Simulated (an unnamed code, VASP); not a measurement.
# One calculation of CdCl3, two programs

```
Cd Cl
1.0
     2.54296    1.46818    5.59698
    -2.54296    1.46818    5.59698
     0.00000   -2.93636    5.59698
Cd Cl
1 3
Direct
  0.00000 0.00000 0.00000
  0.21883 0.21883 0.21883
  0.78117 0.78117 0.78117
  0.50000 0.50000 0.50000
```

Alike in both runs: task single point; functional PBE; k mesh 6 × 6 × 6; occupations gaussian, width 0.1 eV; no spin polarisation.

|  | VASP | unnamed code |
| --- | --- | --- |
| version | VASP 6.6.1 | unnamed code |
| potentials or method | VASP PAW PBE potentials, release 64 (Cd, Cl) | scalar-relativistic, plane waves, PAW |
| plane-wave cutoff (eV) | 520 | 420 |
| valence electrons in the cell | 33 | 41 |

|  | VASP | unnamed code | unnamed code less VASP |
| --- | --- | --- | --- |
| gap on the k mesh at the Fermi level (eV) | none | none | - |
| pressure (GPa) | -3.9 | -3.9 | +0.03 |
| traceless stress, the component that is largest in VASP (GPa) | -1.79 | -1.80 | -0.014 |
| rms of the force components (eV/Å) | 0.403 | 0.404 | +0.0010 |

Atom by atom the forces differ by 0.001 eV/Å (rms over components). A gap of «none» marks a metal or a gap that the smearing closes. VASP's potentials hold 33 valence electrons a cell and the unnamed code's 41, so a difference there can come from the potentials and not from the codes.

How long it took:

- unnamed code: 3.4 s of wall time on 1 thread of an Intel Xeon Platinum 8488C (Sapphire Rapids), started by `dft run input.yaml --threads 1 --pin off --max-ram 2560MiB --backend cpu --events-out ev --progress --plain --runs-dir out`.

Each run was timed once on a host shared with other jobs, which can slow it. A run may also have computed things that aren't shown. The unnamed code was a development build. These times show the scale of the cost.
